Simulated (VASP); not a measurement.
# NiC (P1) in VASP: single point with PBE

Aim: the single point of NiC with PBE.

All numbers are computed with VASP 6.6.1; they aren't measurements. Logs are shortened: lines on timing, memory, paths and dates and some standing lists are left out, and cuts for length are marked.

## Step 1: The cell of the first run

The typed cell holds 8 atoms: a = 4.711 Å, b = 4.711 Å, c = 2.356 Å, α = 90.00°, β = 90.00°, γ = 90.00°.

## Step 2: Single point, PBE, collinear spin, ferrimagnetic start

The input, INCAR:

```
PREC     = Accurate       # precision mode
ENCUT    = 600            # plane-wave cutoff, eV
EDIFF    = 1E-6           # SCF threshold, eV
ISMEAR   = -1             # smearing method
SIGMA    = 0.1            # smearing width, eV
LREAL    = False          # projectors in reciprocal space
LASPH    = True           # aspherical terms in the spheres
NELM     = 200            # most SCF steps
ALGO     = Normal         # electronic algorithm
ISIF     = 2              # what is computed and relaxed
LWAVE    = False          # write WAVECAR
LCHARG   = False          # write CHGCAR
ISPIN    = 2              # spin polarisation
MAGMOM   = -1 1 1 1 0 0 0 0 # initial moments
LORBIT   = 11             # projections on sites
LMAXMIX  = 4              # l up to which the mixer works
GGA      = PE             # functional
NBANDS   = 42             # bands
GGA_COMPAT= False
```

The input, KPOINTS:

```
regular mesh
0
Gamma
  1 1 1
```

The input, POSCAR:

```
NiC
1.0
    4.7111781970      0.0000000000      0.0000000000
    0.0000000000      4.7111781970      0.0000000000
    0.0000000000      0.0000000000      2.3555890980
Ni C
4 4
Direct
    0.0033896700     -0.0083748200      0.0157402700
   -0.0017769900      0.4997691500      0.0348851200
    0.5089688800     -0.0048812900      0.0364939600
    0.5011282800      0.5006119500      0.0226600300
    0.2465623000      0.2468706800      0.5249943300
    0.2465572300      0.7541267300      0.4896962300
    0.7564203500      0.2581504100      0.5103327600
    0.7440051800      0.7533350100      0.5254326000
```

Potentials or basis: VASP PAW PBE potentials, release 64 (Ni, C).

Started as:

```sh
$ cat potpaw_PBE.64/Ni/POTCAR potpaw_PBE.64/C/POTCAR > POTCAR
$ mpirun -np 1 vasp_gam > vasp.out
```

OUTCAR:

```text
PREC = Accurate
   ENCUT = 600
   EDIFF = 1E-6
   ISMEAR = -1
   LREAL = False
   LASPH = True
   NELM = 200
   ISIF = 2
   ISPIN = 2
   LORBIT = 11
   GGA = PE

 ion  position               nearest neighbor table
   1  0.003  0.992  0.016-   6 1.95   8 2.02   5 2.02   6 2.02   8 2.05   5 2.05   7 2.07   7 2.09
                             2 2.32   3 2.33   3 2.38   2 2.39
   2  0.998  0.500  0.035-   7 1.96   6 1.99   7 2.03   5 2.03   8 2.05   5 2.06   8 2.07   6 2.11
                             1 2.32   4 2.34   4 2.37   1 2.39
   3  0.509  0.995  0.036-   8 1.96   6 1.99   8 1.99   7 2.03   5 2.06   5 2.09   7 2.10   6 2.12
                             1 2.33   4 2.33   4 2.38   1 2.38
   4  0.501  0.501  0.023-   7 2.02   6 2.02   8 2.02   8 2.03   7 2.05   5 2.06   5 2.07   6 2.11
                             3 2.33   2 2.34   2 2.37   3 2.38
   5  0.247  0.247  0.525-   1 2.02   2 2.03   1 2.05   2 2.06   4 2.06   3 2.06   4 2.07   3 2.09

   6  0.247  0.754  0.490-   1 1.95   2 1.99   3 1.99   4 2.02   1 2.02   4 2.11   2 2.11   3 2.12

   7  0.756  0.258  0.510-   2 1.96   4 2.02   2 2.03   3 2.03   4 2.05   1 2.07   1 2.09   3 2.10

   8  0.744  0.753  0.525-   3 1.96   3 1.99   1 2.02   4 2.02   4 2.03   1 2.05   2 2.05   2 2.07

  LATTYP: Found a simple tetragonal cell.
 ALAT       =     4.7111781970
 C/A-ratio  =     0.4999999999

  Lattice vectors:

 A1 = (   4.7111781970,   0.0000000000,   0.0000000000)
 A2 = (   0.0000000000,   4.7111781970,   0.0000000000)
 A3 = (   0.0000000000,   0.0000000000,   2.3555890980)

Analysis of symmetry for initial positions (statically):
=====================================================================
 Subroutine PRICEL returns:
 Original cell was already a primitive cell.

 Routine SETGRP: Setting up the symmetry group for a
 simple tetragonal supercell.

 Subroutine GETGRP returns: Found  1 space group operations
 (whereof  1 operations were pure point group operations)
 out of a pool of 16 trial point group operations.

The static configuration has the point symmetry C_1 .

Analysis of symmetry for dynamics (positions and initial velocities):
=====================================================================
 Subroutine PRICEL returns:
 Original cell was already a primitive cell.

 Routine SETGRP: Setting up the symmetry group for a
 simple tetragonal supercell.

 Subroutine GETGRP returns: Found  1 space group operations
 (whereof  1 operations were pure point group operations)
 out of a pool of 16 trial point group operations.

The dynamic configuration has the point symmetry C_1 .

Analysis of structural, dynamic, and magnetic symmetry:
=====================================================================
 Subroutine PRICEL returns:
 Original cell was already a primitive cell.

 Routine SETGRP: Setting up the symmetry group for a
 simple tetragonal supercell.

 Subroutine GETGRP returns: Found  1 space group operations
 (whereof  1 operations were pure point group operations)
 out of a pool of 16 trial point group operations.

The overall configuration has the point symmetry C_1 .

 Subroutine INISYM returns: Found  1 space group operations
 (whereof  1 operations are pure point group operations),
 and found     1 'primitive' translations

----------------------------------------------------------------------------------------

                                     Primitive cell

  volume of cell :      52.2828

  direct lattice vectors                    reciprocal lattice vectors
     4.711178197  0.000000000  0.000000000     0.212261128  0.000000000  0.000000000
     0.000000000  4.711178197  0.000000000     0.000000000  0.212261128  0.000000000
     0.000000000  0.000000000  2.355589098     0.000000000  0.000000000  0.424522257

  length of vectors
     4.711178197  4.711178197  2.355589098     0.212261128  0.212261128  0.424522257

  position of ions in fractional coordinates (direct lattice)
     0.003389670  0.991625180  0.015740270
     0.998223010  0.499769150  0.034885120
     0.508968880  0.995118710  0.036493960
     0.501128280  0.500611950  0.022660030
     0.246562300  0.246870680  0.524994330
     0.246557230  0.754126730  0.489696230
     0.756420350  0.258150410  0.510332760
     0.744005180  0.753335010  0.525432600

  ion indices of the primitive-cell ions
   primitive index   ion index
                 1           1
                 2           2
                 3           3
                 4           4
                 5           5
                 6           6
                 7           7
                 8           8

----------------------------------------------------------------------------------------

 KPOINTS: regular mesh

Automatic generation of k-mesh.
 Grid dimensions read from file:
 generate k-points for:    1    1    1

 Generating k-lattice:

  Cartesian coordinates                     Fractional coordinates (reciprocal lattice)
     0.212261128  0.000000000  0.000000000     1.000000000  0.000000000  0.000000000
     0.000000000  0.212261128  0.000000000     0.000000000  1.000000000  0.000000000
     0.000000000  0.000000000  0.424522257     0.000000000  0.000000000  1.000000000

  Length of vectors
     0.212261128  0.212261128  0.424522257

  Shift w.r.t. Gamma in fractional coordinates (k-lattice)
     0.000000000  0.000000000  0.000000000

 Subroutine IBZKPT returns following result:
 ===========================================

 Found      1 irreducible k-points:

 Following reciprocal coordinates:
            Coordinates               Weight
  0.000000  0.000000  0.000000      1.000000
   k-points           NKPTS =      1   k-points in BZ     NKDIM =      1   number of bands    NBANDS=     42
   number of dos      NEDOS =    301   number of ions     NIONS =      8
   total plane-waves  NPLWV =  32000
   dimension x,y,z NGX =    40 NGY =   40 NGZ =   20
   dimension x,y,z NGXF=    80 NGYF=   80 NGZF=   40
   ions per type =               4   4
   NGX,Y,Z   is equivalent  to a cutoff of  14.12, 14.12, 14.12 a.u.
   NGXF,Y,Z  is equivalent  to a cutoff of  28.23, 28.23, 28.23 a.u.
 SYSTEM =  unknown system
   PREC   = accura    normal or accurate (medium, high low for compatibility)
   ISTART =      0    job   : 0-new  1-cont  2-samecut
   ICHARG =      2    charge: 1-file 2-atom 10-const
   ISPIN  =      2    spin polarized calculation?
   LNONCOLLINEAR =      F non collinear calculations
   LSORBIT =      F    spin-orbit coupling
   LASPH  =      T    aspherical Exc in radial PAW
   ENCUT  =  600.0 eV  44.10 Ry    6.64 a.u.   9.41  9.41  4.70*2*pi/ulx,y,z
   NELM   =    200;   NELMIN=  2; NELMDL= -5     # of ELM steps
   EDIFF  = 0.1E-05   stopping-criterion for ELM
   LREAL  =      F    real-space projection
   EDIFFG = 0.1E-04   stopping-criterion for IOM
   NSW    =      0    number of steps for IOM
   IBRION =     -1    ionic relax: 0-MD 1-quasi-New 2-CG
   NFREE  =      0    steps in history (QN), initial steepest desc. (CG)
   ISIF   =      2    stress and relaxation
   ISYM   =      2    0-nonsym 1-usesym 2-fastsym
   POTIM  = 0.5000    time-step for ionic-motion
   TEBEG  =    0.0;   TEEND  =   0.0 temperature during run
   PSTRESS=    0.0 pullay stress
   NELECT =      56.0000    total number of electrons
   NUPDOWN=      -1.0000    fix difference up-down
   EMIN   =  10.00;   EMAX   =-10.00  energy-range for DOS
   EFERMI =   0.00;   METHOD = LEGACY
   ISMEAR =    -1;   SIGMA  =   0.10  broadening in eV -4-tet -1-fermi 0-gaus
   EFERMI_NEDOS =   21; number of points for ismear=-14 and -15
   IALGO  =     38    algorithm
   IMIX   =      4    mixing-type and parameters
     AMIX     =   0.40;   BMIX     =  1.00
     AMIX_MAG =   1.60;   BMIX_MAG =  1.00
  volume/ion in A,a.u.               =       6.54        44.10
  Fermi-wavevector in a.u.,A,eV,Ry     =   1.675012  3.165314 38.173401  2.805666
  Thomas-Fermi vector in A             =   2.759706
   LORBIT       =     11    0 simple, 1 ext, 2 COOP (PROOUT), +10 PAW based schemes
   GGA     = PE    functional components
   LHFCALC =     F    Hartree Fock is set to
   AEXX    =    0.0000 exact exchange contribution
   IVDW    =     0    specifies the selected vdW correction
   LEPSILON=     F    determine dielectric tensor
   LRPA    =     F    only Hartree local field effects (RPA)
 spin polarized calculation
  energy-cutoff  :      600.00
  volume of cell :       52.28
 maximum number of plane-waves:       863
 NGX is ok and might be reduce to    40
   NGX = 19   NGY = 19   NGZ =  9

 number of electron      56.0000001 magnetization       0.0303859

 number of electron      56.0000001 magnetization      -0.0023463

 Free energy of the ion-electron system (eV)
  ---------------------------------------------------
  ext. energy  EPLUGINS =         0.00000000
  ---------------------------------------------------
  free energy    TOTEN  =       -45.92742750 eV

  energy without entropy =      -45.44721527  energy(sigma->0) =      -45.68732138

 E-fermi :  14.5895     XC(G=0): -14.8474

 val. band max:       14.4664239529   @ k =   0.0000   0.0000   0.0000
 cond. band min:      14.6798081192   @ k =   0.0000   0.0000   0.0000
 fundamental gap:      0.2133841663
 Fermi energy:        14.5895383841

 spin component 1

 k-point     1 :       0.0000    0.0000    0.0000
  band No.  band energies     occupation
      1      -4.2244      1.00000
      2       0.1014      1.00000
      3       0.1098      1.00000
      4       1.6510      1.00000
      5       3.2032      1.00000
      6       3.2103      1.00000
[... 32 lines left out ...]
     39      28.9717      0.00000
     40      29.0099      0.00000
 Fermi energy:        14.5895383841

 spin component 2

 k-point     1 :       0.0000    0.0000    0.0000
  band No.  band energies     occupation
      1      -4.2250      1.00000
      2       0.1007      1.00000
      3       0.1089      1.00000
      4       1.6500      1.00000
      5       3.2030      1.00000
      6       3.2104      1.00000
[... 32 lines left out ...]
     39      28.9719      0.00000
     40      29.0097      0.00000
 [bands above 40 left out]

------------------------ aborting loop because EDIFF is reached ----------------------------------------

  FORCE on cell =-STRESS in cart. coord.  units (eV):
  Direction    XX          YY          ZZ          XY          YZ          ZX
  --------------------------------------------------------------------------------------
  -------------------------------------------------------------------------------------
  Total       39.3656005     39.3469389      5.8539970      0.1940958     -0.4652896      0.2679875
  in kB     1206.3376004   1205.7657256    179.3925816      5.9479603    -14.2585486      8.2123335
  external PRESSURE =     863.8319692 kB  Pullay stress =       0.0000000 kB

 VOLUME and BASIS-vectors are now :
 -----------------------------------------------------------------------------
  energy-cutoff  :      600.00
  volume of cell :       52.28
      direct lattice vectors                 reciprocal lattice vectors
     4.711178197  0.000000000  0.000000000     0.212261128  0.000000000  0.000000000
     0.000000000  4.711178197  0.000000000     0.000000000  0.212261128  0.000000000
     0.000000000  0.000000000  2.355589098     0.000000000  0.000000000  0.424522257

 POSITION                                       TOTAL-FORCE (eV/Angst)
 -----------------------------------------------------------------------------------
      0.01597      4.67172      0.03708        -0.482005     -2.682799     -1.282487
      4.70281      2.35450      0.08218        -1.956164      1.723489      0.036883
      2.39784      4.68818      0.08596         2.503346     -1.587421      0.130193
      2.36090      2.35847      0.05338         0.265208      2.101756     -0.310393
      1.16160      1.16305      1.23667        -0.017339      0.151903      0.509381
      1.16158      3.55283      1.15352         0.053453      0.189183      0.446096
      3.56363      1.21619      1.20213        -0.205386     -0.091222     -0.225508
      3.50514      3.54910      1.23770        -0.161114      0.195112      0.695835
 -----------------------------------------------------------------------------------
    total drift:                                0.000153     -0.000077      0.000170

  FREE ENERGIE OF THE ION-ELECTRON SYSTEM (eV)
  ---------------------------------------------------
  free  energy   TOTEN  =       -45.9274274982 eV

  energy  without entropy=      -45.4472152714  energy(sigma->0) =      -45.68732138

 total charge

# of ion       s       p       d       tot
------------------------------------------
    1        0.701   0.787   8.813  10.301
    2        0.700   0.780   8.817  10.296
    3        0.695   0.771   8.802  10.269
    4        0.689   0.763   8.802  10.254
    5        0.821   1.476   0.000   2.297
    6        0.828   1.478   0.000   2.306
    7        0.825   1.476   0.000   2.301
    8        0.831   1.473   0.000   2.304
--------------------------------------------------
tot          6.090   9.005  35.233  50.328

 magnetization (x)

# of ion       s       p       d       tot
------------------------------------------
    1        0.000  -0.000  -0.000  -0.000
    2       -0.000  -0.000   0.000   0.000
    3       -0.000  -0.000   0.000   0.000
    4        0.000  -0.000  -0.000  -0.000
    5       -0.000  -0.001   0.000  -0.001
    6       -0.000  -0.000   0.000  -0.001
    7       -0.000  -0.000   0.000  -0.000
    8       -0.000  -0.000   0.000  -0.000
--------------------------------------------------
tot         -0.000  -0.002  -0.000  -0.003
```

Run time: 3.4 min. Hardware: 1 thread of Intel Xeon 8259CL, shared host; peak memory 0.2 GiB.

Results:

- Free energy: -45.9274 eV
- Pressure: 86.4 GPa
- Largest force: 3.012 eV/Å
- Net moment: 0.00 μB per cell
- Valence electrons inside the program's atomic spheres: Ni 10.30, 10.27, 10.25 (each value once); C 2.30, 2.31 (each value once)

Forces in eV/Å, atoms in the order of the input:
```
Ni  -0.482 -2.683 -1.282
Ni  -1.956  1.723  0.037
Ni   2.503 -1.587  0.130
Ni   0.265  2.102 -0.310
C   -0.017  0.152  0.509
C    0.053  0.189  0.446
C   -0.205 -0.091 -0.226
C   -0.161  0.195  0.696
```

Levels at points of the mesh, in eV from the Fermi level:
Spin up:
```csv
k point,band 26,band 27,band 28,band 29,band 30,band 31
"(0.00, 0.00, 0.00)",-0.22,-0.17,-0.12,0.09,0.14,0.75
```
Spin down:
| k point | band 24 | band 25 | band 26 | band 27 | band 28 | band 29 | band 30 | band 31 | band 32 | band 33 |
| --- | --- | --- | --- | --- | --- | --- | --- | --- | --- | --- |
| (0.00, 0.00, 0.00) | -0.90 | -0.53 | -0.22 | -0.17 | -0.12 | 0.09 | 0.15 | 0.75 | 2.39 | 4.44 |

Caveat: the k points lie up to 2.67 Å⁻¹ apart, too coarse for converged energies, forces and pressures; the moments typed at the start vanished in this run; forces of over 1 eV/Å act on the atoms, so gaps and moduli don't describe the material at rest.
